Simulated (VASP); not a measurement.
# Zn (Fm-3m) in VASP: notebook

The runs below take Zn through single point, with PBEsol, r2SCAN.

Everything below comes from runs of VASP 6.6.1. Logs are shortened: lines on timing, memory, paths and dates and some standing lists are left out, and cuts for length are marked.

### Step 1. The cell of the first run

Symmetry: Fm-3m, No. 225, cubic system. The conventional cell has a = 3.838 Å, b = 3.838 Å, c = 3.838 Å, α = 90.00°, β = 90.00°, γ = 90.00°. Zn (site symmetry m-3m) has 12 Zn at 2.71 Å within 3.6 Å.

### Step 2. Single point, PBEsol

The input, INCAR:

```
PREC = Accurate ; ENCUT = 520
EDIFF = 1E-6 ; ISMEAR = 0
SIGMA = 0.1 ; LREAL = False
LASPH = True ; NELM = 60
ALGO = Normal ; ISIF = 2
LWAVE = False ; LCHARG = False
GGA = PS ; NBANDS = 12
```

The input, KPOINTS:

```
regular mesh
0
Gamma
  18 18 18
```

The input, POSCAR:

```
Zn
1.0
    0.0000000000      1.9192176128      1.9192176128
    1.9192176128      0.0000000000      1.9192176128
    1.9192176128      1.9192176128      0.0000000000
Zn
1
Direct
    0.0000000000      0.0000000000      0.0000000000
```

Potentials or basis: VASP PAW PBE potentials, release 64 (Zn).

Run with:

```
> cat potpaw_PBE.64/Zn/POTCAR > POTCAR
> mpirun -np 1 vasp_std > vasp.out
```

OUTCAR:

```text
PREC = Accurate
   ENCUT = 520
   EDIFF = 1E-6
   ISMEAR = 0
   LREAL = False
   LASPH = True
   NELM = 60
   ISIF = 2
   GGA = PS

 ion  position               nearest neighbor table
   1  0.000  0.000  0.000-

  LATTYP: Found a face centered cubic cell.
 ALAT       =     3.8384352256

  Lattice vectors:

 A1 = (   0.0000000000,   1.9192176128,   1.9192176128)
 A2 = (   1.9192176128,   0.0000000000,   1.9192176128)
 A3 = (   1.9192176128,   1.9192176128,   0.0000000000)

Analysis of symmetry for initial positions (statically):
=====================================================================
 Subroutine PRICEL returns:
 Original cell was already a primitive cell.

 Routine SETGRP: Setting up the symmetry group for a
 face centered cubic supercell.

 Subroutine GETGRP returns: Found 48 space group operations
 (whereof 48 operations were pure point group operations)
 out of a pool of 48 trial point group operations.

The static configuration has the point symmetry O_h .

Analysis of symmetry for dynamics (positions and initial velocities):
=====================================================================
 Subroutine PRICEL returns:
 Original cell was already a primitive cell.

 Routine SETGRP: Setting up the symmetry group for a
 face centered cubic supercell.

 Subroutine GETGRP returns: Found 48 space group operations
 (whereof 48 operations were pure point group operations)
 out of a pool of 48 trial point group operations.

The dynamic configuration has the point symmetry O_h .

 Subroutine INISYM returns: Found 48 space group operations
 (whereof 48 operations are pure point group operations),
 and found     1 'primitive' translations

----------------------------------------------------------------------------------------

                                     Primitive cell

  volume of cell :      14.1385

  direct lattice vectors                    reciprocal lattice vectors
     0.000000000  1.919217613  1.919217613    -0.260522828  0.260522828  0.260522828
     1.919217613  0.000000000  1.919217613     0.260522828 -0.260522828  0.260522828
     1.919217613  1.919217613  0.000000000     0.260522828  0.260522828 -0.260522828

  length of vectors
     2.714183577  2.714183577  2.714183577     0.451238775  0.451238775  0.451238775

  position of ions in fractional coordinates (direct lattice)
     0.000000000  0.000000000  0.000000000

  ion indices of the primitive-cell ions
   primitive index   ion index
                 1           1

----------------------------------------------------------------------------------------
[... 75 lines left out ...]
   NFREE  =      0    steps in history (QN), initial steepest desc. (CG)
   ISIF   =      2    stress and relaxation
   ISYM   =      2    0-nonsym 1-usesym 2-fastsym
   POTIM  = 0.5000    time-step for ionic-motion
   TEBEG  =    0.0;   TEEND  =   0.0 temperature during run
   PSTRESS=    0.0 pullay stress
   NELECT =      12.0000    total number of electrons
   NUPDOWN=      -1.0000    fix difference up-down
   EMIN   =  10.00;   EMAX   =-10.00  energy-range for DOS
   EFERMI =   0.00;   METHOD = LEGACY
   ISMEAR =     0;   SIGMA  =   0.10  broadening in eV -4-tet -1-fermi 0-gaus
   EFERMI_NEDOS =   21; number of points for ismear=-14 and -15
   IALGO  =     38    algorithm
   IMIX   =      4    mixing-type and parameters
     AMIX     =   0.40;   BMIX     =  1.00
     AMIX_MAG =   1.60;   BMIX_MAG =  1.00
  volume/ion in A,a.u.               =      14.14        95.41
  Fermi-wavevector in a.u.,A,eV,Ry     =   1.550010  2.929093 32.688398  2.402529
  Thomas-Fermi vector in A             =   2.654734
   LORBIT       =      0    0 simple, 1 ext, 2 COOP (PROOUT), +10 PAW based schemes
   GGA     = PS    functional components
   LHFCALC =     F    Hartree Fock is set to
   AEXX    =    0.0000 exact exchange contribution
   IVDW    =     0    specifies the selected vdW correction
   LEPSILON=     F    determine dielectric tensor
   LRPA    =     F    only Hartree local field effects (RPA)
 non-spin polarized calculation
 Gauss-broadening in eV      SIGMA  =   0.10
  energy-cutoff  :      520.00
  volume of cell :       14.14
 maximum number of plane-waves:       392
   NGX =  9   NGY =  9   NGZ =  9

 number of electron      12.0000011 magnetization

 Free energy of the ion-electron system (eV)
  ---------------------------------------------------
  ext. energy  EPLUGINS =         0.00000000
  ---------------------------------------------------
  free energy    TOTEN  =        -1.56023599 eV

  energy without entropy =       -1.55855545  energy(sigma->0) =       -1.55939572

 E-fermi :   3.3600     XC(G=0): -12.1008

 val. band max:        3.3396253218   @ k =  -0.4444   0.2222   0.0000
 cond. band min:       3.3881286081   @ k =  -0.3889   0.3889   0.0556
 fundamental gap:      0.0485032863
 Fermi energy:         3.3600175030

 k-point     1 :       0.0000    0.0000    0.0000
  band No.  band energies     occupation
      1      -7.5222      2.00000
      2      -4.3591      2.00000
      3      -4.3591      2.00000
      4      -4.3591      2.00000
      5      -3.9214      2.00000
      6      -3.9214      2.00000
      7      22.6672      0.00000
      8      22.6672      0.00000
      9      22.6672      0.00000
     10      22.8789      0.00000
     11      25.3561      0.00000
     12      25.3561      0.00000
[... 331 lines left out ...]
 k-point    24 :      -0.2222    0.0556    0.0000
  band No.  band energies     occupation
      1      -5.8134      2.00000
      2      -4.3614      2.00000
      3      -4.2482      2.00000
      4      -4.2387      2.00000
      5      -3.9323      2.00000
      6      -3.7696      2.00000
      7      11.5986      0.00000
      8      18.0857      0.00000
      9      21.7555      0.00000
     10      22.8640      0.00000
     11      25.2458      0.00000
     12      25.9553      0.00000

 [... further k-points ...]
[... 5 lines left out ...]
  --------------------------------------------------------------------------------------
  -------------------------------------------------------------------------------------
  Total        0.0360815      0.0360815      0.0360815      0.0000000      0.0000000      0.0000000
  in kB        4.0887723      4.0887723      4.0887723      0.0000000      0.0000000      0.0000000
  external PRESSURE =       4.0887723 kB  Pullay stress =       0.0000000 kB

 VOLUME and BASIS-vectors are now :
 -----------------------------------------------------------------------------
  energy-cutoff  :      520.00
  volume of cell :       14.14
      direct lattice vectors                 reciprocal lattice vectors
     0.000000000  1.919217613  1.919217613    -0.260522828  0.260522828  0.260522828
     1.919217613  0.000000000  1.919217613     0.260522828 -0.260522828  0.260522828
     1.919217613  1.919217613  0.000000000     0.260522828  0.260522828 -0.260522828

 POSITION                                       TOTAL-FORCE (eV/Angst)
 -----------------------------------------------------------------------------------
      0.00000      0.00000      0.00000        -0.000000     -0.000000     -0.000000
 -----------------------------------------------------------------------------------
    total drift:                                0.000000      0.000000      0.000000

  FREE ENERGIE OF THE ION-ELECTRON SYSTEM (eV)
  ---------------------------------------------------
  free  energy   TOTEN  =        -1.5602359946 eV

  energy  without entropy=       -1.5585554501  energy(sigma->0) =       -1.55939572
```

OSZICAR:

```text
N       E                     dE             d eps       ncg     rms          rms(c)
DAV:   1     0.408307047512E+02    0.40831E+02   -0.66001E+03  4932   0.160E+03
DAV:   2    -0.550899164849E+00   -0.41382E+02   -0.38504E+02  4828   0.211E+02
DAV:   3    -0.171944955490E+01   -0.11686E+01   -0.11669E+01  5520   0.355E+01
DAV:   4    -0.172188139110E+01   -0.24318E-02   -0.24318E-02  5196   0.153E+00
DAV:   5    -0.172188297434E+01   -0.15832E-05   -0.15831E-05  5420   0.384E-02    0.340E+00
DAV:   6    -0.157216848171E+01    0.14971E+00   -0.84520E-01  5588   0.186E+01    0.244E+00
DAV:   7    -0.156388622481E+01    0.82823E-02   -0.17014E-02  5240   0.261E+00    0.125E+00
DAV:   8    -0.156025135219E+01    0.36349E-02   -0.11665E-03  6396   0.486E-01    0.295E-02
DAV:   9    -0.156023740457E+01    0.13948E-04   -0.12735E-04  7092   0.196E-01    0.275E-02
DAV:  10    -0.156023607550E+01    0.13291E-05   -0.12291E-05  5048   0.625E-02    0.144E-03
DAV:  11    -0.156023599462E+01    0.80885E-07   -0.12967E-07  2916   0.565E-03
   1 F= -.15602360E+01 E0= -.15593957E+01  d E =-.168054E-02
```

Run time: 14 s. Hardware: 1 thread of Intel Xeon Platinum 8375C at 2.90GHz (Ice Lake), shared host; peak memory 0.15 GiB.

Results:

```
Free energy            : -1.5602 eV
Pressure               : 0.4 GPa
Band gap on the k mesh : zero (band 6 reaches 5.16 eV, above the bottom of band 7 at 2.16 eV)
```

Levels at points of the mesh, in eV from the Fermi level:
```
           k point  band 3  band 4  band 5  band 6  band 7  band 8  band 9  band 10
(0.00, 0.00, 0.00)   -7.72   -7.72   -7.28   -7.28   19.31   19.31   19.31    19.52
(0.50, 0.00, 0.00)   -7.73   -6.96   -6.96   -3.16   -1.20   16.13   16.13    17.99
(0.50, 0.50, 0.00)   -6.97   -6.88   -6.88   -1.13    2.06    8.83    8.83    12.62
```

Caveat: the PAW data sets were made with another functional, which shifts forces and pressure a little.

### Step 3. Single point, PBEsol

The input, INCAR:

```
SYSTEM = Zn
  PREC = Accurate
  ENCUT = 520
  EDIFF = 1E-7
  ISMEAR = 0
  SIGMA = 0.1
  LREAL = .False.
  LASPH = .True.
  NELM = 100
  ALGO = Normal
  ISIF = 2
  LWAVE = .False.
  LCHARG = .False.
  GGA = PS
  NBANDS = 12
```

The input, KPOINTS:

```
Automatic mesh
0
Gamma
  18 18 18
  0 0 0
```

POSCAR is that of step 2.

Potentials or basis: VASP PAW PBE potentials, release 64 (Zn).

Run with:

```
> cat potpaw_PBE.64/Zn/POTCAR > POTCAR
> mpirun -np 1 vasp_std > vasp.out
```

OUTCAR:

```text
SYSTEM = Zn
   PREC = Accurate
   ENCUT = 520
   EDIFF = 1E-7
   ISMEAR = 0
   LREAL = .False.
   LASPH = .True.
   NELM = 100
   ISIF = 2
   GGA = PS

 ion  position               nearest neighbor table
   1  0.000  0.000  0.000-

  LATTYP: Found a face centered cubic cell.
 ALAT       =     3.8384352256

  Lattice vectors:

 A1 = (   0.0000000000,   1.9192176128,   1.9192176128)
 A2 = (   1.9192176128,   0.0000000000,   1.9192176128)
 A3 = (   1.9192176128,   1.9192176128,   0.0000000000)

Analysis of symmetry for initial positions (statically):
=====================================================================
 Subroutine PRICEL returns:
 Original cell was already a primitive cell.

 Routine SETGRP: Setting up the symmetry group for a
 face centered cubic supercell.

 Subroutine GETGRP returns: Found 48 space group operations
 (whereof 48 operations were pure point group operations)
 out of a pool of 48 trial point group operations.

The static configuration has the point symmetry O_h .

Analysis of symmetry for dynamics (positions and initial velocities):
=====================================================================
 Subroutine PRICEL returns:
 Original cell was already a primitive cell.

 Routine SETGRP: Setting up the symmetry group for a
 face centered cubic supercell.

 Subroutine GETGRP returns: Found 48 space group operations
 (whereof 48 operations were pure point group operations)
 out of a pool of 48 trial point group operations.

The dynamic configuration has the point symmetry O_h .

 Subroutine INISYM returns: Found 48 space group operations
 (whereof 48 operations are pure point group operations),
 and found     1 'primitive' translations

----------------------------------------------------------------------------------------

                                     Primitive cell

  volume of cell :      14.1385

[... 107 lines left out ...]
  volume/ion in A,a.u.               =      14.14        95.41
  Fermi-wavevector in a.u.,A,eV,Ry     =   1.550010  2.929093 32.688398  2.402529
  Thomas-Fermi vector in A             =   2.654734
   LORBIT       =      0    0 simple, 1 ext, 2 COOP (PROOUT), +10 PAW based schemes
   GGA     = PS    functional components
   LHFCALC =     F    Hartree Fock is set to
   AEXX    =    0.0000 exact exchange contribution
   IVDW    =     0    specifies the selected vdW correction
   LEPSILON=     F    determine dielectric tensor
   LRPA    =     F    only Hartree local field effects (RPA)
 non-spin polarized calculation
 Gauss-broadening in eV      SIGMA  =   0.10
  energy-cutoff  :      520.00
  volume of cell :       14.14
 maximum number of plane-waves:       392
   NGX =  9   NGY =  9   NGZ =  9

 number of electron      12.0000011 magnetization

 Free energy of the ion-electron system (eV)
  ---------------------------------------------------
  ext. energy  EPLUGINS =         0.00000000
  ---------------------------------------------------
  free energy    TOTEN  =        -1.56023599 eV

  energy without entropy =       -1.55855545  energy(sigma->0) =       -1.55939572

 E-fermi :   3.3600     XC(G=0): -12.1008

 val. band max:        3.3396253218   @ k =  -0.4444   0.2222   0.0000
 cond. band min:       3.3881286081   @ k =  -0.3889   0.3889   0.0556
 fundamental gap:      0.0485032863
 Fermi energy:         3.3600175034

 k-point     1 :       0.0000    0.0000    0.0000
  band No.  band energies     occupation
      1      -7.5222      2.00000
      2      -4.3591      2.00000
      3      -4.3591      2.00000
      4      -4.3591      2.00000
      5      -3.9214      2.00000
      6      -3.9214      2.00000
      7      22.6672      0.00000
      8      22.6672      0.00000
      9      22.6672      0.00000
     10      22.8789      0.00000
     11      25.3561      0.00000
     12      25.3561      0.00000
[... 331 lines left out ...]
 k-point    24 :      -0.2222    0.0556    0.0000
  band No.  band energies     occupation
      1      -5.8134      2.00000
      2      -4.3614      2.00000
      3      -4.2482      2.00000
      4      -4.2387      2.00000
      5      -3.9323      2.00000
      6      -3.7696      2.00000
      7      11.5986      0.00000
      8      18.0857      0.00000
      9      21.7555      0.00000
     10      22.8640      0.00000
     11      25.2458      0.00000
     12      25.9553      0.00000

 [... further k-points ...]
[... 5 lines left out ...]
  --------------------------------------------------------------------------------------
  -------------------------------------------------------------------------------------
  Total        0.0362327      0.0362327      0.0362327      0.0000000      0.0000000     -0.0000000
  in kB        4.1058990      4.1058990      4.1058990      0.0000000      0.0000000     -0.0000000
  external PRESSURE =       4.1058990 kB  Pullay stress =       0.0000000 kB

 VOLUME and BASIS-vectors are now :
 -----------------------------------------------------------------------------
  energy-cutoff  :      520.00
  volume of cell :       14.14
      direct lattice vectors                 reciprocal lattice vectors
     0.000000000  1.919217613  1.919217613    -0.260522828  0.260522828  0.260522828
     1.919217613  0.000000000  1.919217613     0.260522828 -0.260522828  0.260522828
     1.919217613  1.919217613  0.000000000     0.260522828  0.260522828 -0.260522828

 POSITION                                       TOTAL-FORCE (eV/Angst)
 -----------------------------------------------------------------------------------
      0.00000      0.00000      0.00000         0.000000      0.000000      0.000000
 -----------------------------------------------------------------------------------
    total drift:                                0.000000      0.000000      0.000000

  FREE ENERGIE OF THE ION-ELECTRON SYSTEM (eV)
  ---------------------------------------------------
  free  energy   TOTEN  =        -1.5602359946 eV

  energy  without entropy=       -1.5585554501  energy(sigma->0) =       -1.55939572
```

OSZICAR:

```text
N       E                     dE             d eps       ncg     rms          rms(c)
DAV:   1     0.408307047512E+02    0.40831E+02   -0.66001E+03  4932   0.160E+03
DAV:   2    -0.550899164849E+00   -0.41382E+02   -0.38504E+02  4828   0.211E+02
DAV:   3    -0.171944955490E+01   -0.11686E+01   -0.11669E+01  5520   0.355E+01
DAV:   4    -0.172188139110E+01   -0.24318E-02   -0.24318E-02  5196   0.153E+00
DAV:   5    -0.172188297434E+01   -0.15832E-05   -0.15831E-05  5420   0.384E-02    0.340E+00
DAV:   6    -0.157216848171E+01    0.14971E+00   -0.84520E-01  5588   0.186E+01    0.244E+00
DAV:   7    -0.156388622481E+01    0.82823E-02   -0.17014E-02  5240   0.261E+00    0.125E+00
DAV:   8    -0.156025135219E+01    0.36349E-02   -0.11665E-03  6396   0.486E-01    0.295E-02
DAV:   9    -0.156023740457E+01    0.13948E-04   -0.12735E-04  7092   0.196E-01    0.275E-02
DAV:  10    -0.156023607549E+01    0.13291E-05   -0.12291E-05  5052   0.625E-02    0.144E-03
DAV:  11    -0.156023599465E+01    0.80844E-07   -0.13411E-07  4028   0.565E-03
   1 F= -.15602360E+01 E0= -.15593957E+01  d E =-.168054E-02
```

Wall time 14 s (1 thread of Intel Xeon Platinum 8375C at 2.90GHz (Ice Lake), shared host); peak memory 0.14 GiB.

What came out:

```
Free energy            : -1.5602 eV
Pressure               : 0.4 GPa
Band gap on the k mesh : zero (band 6 reaches 5.16 eV, above the bottom of band 7 at 2.16 eV)
```

Levels at points of the mesh, in eV from the Fermi level:
```
           k point  band 2  band 3  band 4  band 5  band 6  band 7  band 8  band 9  band 10  band 11
(0.00, 0.00, 0.00)   -7.72   -7.72   -7.72   -7.28   -7.28   19.31   19.31   19.31    19.52    22.00
(0.50, 0.00, 0.00)   -7.73   -7.73   -6.96   -6.96   -3.16   -1.20   16.13   16.13    17.99    19.77
(0.50, 0.50, 0.00)   -8.43   -6.97   -6.88   -6.88   -1.13    2.06    8.83    8.83    12.62    14.09
```

Caveat: the PAW data sets were made with another functional, which shifts forces and pressure a little.

### Step 4. Single point, r2SCAN

POSCAR is that of step 3.

The input, INCAR.step1:

```
SYSTEM = Zn
PREC = Accurate
ENCUT = 520
ISMEAR = 0
SIGMA = 0.1
LREAL = .FALSE.
LASPH = .TRUE.
NELM = 60
NBANDS = 12
GGA = PE
ALGO = Normal
EDIFF = 1E-4
LWAVE = .TRUE.
LCHARG = .FALSE.
```

The input, INCAR.step2:

```
SYSTEM = Zn
PREC = Accurate
ENCUT = 520
EDIFF = 1E-6
ISMEAR = 0
SIGMA = 0.1
LREAL = .FALSE.
LASPH = .TRUE.
NELM = 60
ALGO = Normal
ISIF = 2
LWAVE = .FALSE.
LCHARG = .FALSE.
METAGGA = R2SCAN
LMIXTAU = .TRUE.
NBANDS = 12
ISTART = 1
```

The input, KPOINTS:

```
regular mesh
0
G
  18 18 18
  0 0 0
```

Run with:

```
> cat potpaw_PBE.64/Zn/POTCAR > POTCAR
> cp INCAR.step1 INCAR
> mpirun -np 1 vasp_std > vasp.out
> cp INCAR.step2 INCAR
> mpirun -np 1 vasp_std > vasp.out
```

Wall time 68 s (1 thread of Intel Xeon Platinum 8375C at 2.90GHz (Ice Lake), shared host); peak memory 0.15 GiB.

Results (log left out):

* Free energy: -8.8678 eV
* Pressure: 1.4 GPa
* Band gap on the k mesh: zero (band 6 reaches 5.25 eV, above the bottom of band 7 at 2.24 eV)

Levels at points of the mesh, in eV from the Fermi level:
```tsv
k point	band 3	band 4	band 5	band 6	band 7	band 8	band 9	band 10
(0.00, 0.00, 0.00)	-8.10	-8.10	-7.66	-7.66	20.28	20.43	20.43	20.43
(0.50, 0.00, 0.00)	-8.11	-7.34	-7.34	-3.38	-1.20	17.09	17.09	18.83
(0.50, 0.50, 0.00)	-7.35	-7.25	-7.25	-1.25	2.23	9.36	9.36	12.87
```

Caveat: the PAW data sets were made with another functional, which shifts forces and pressure a little.
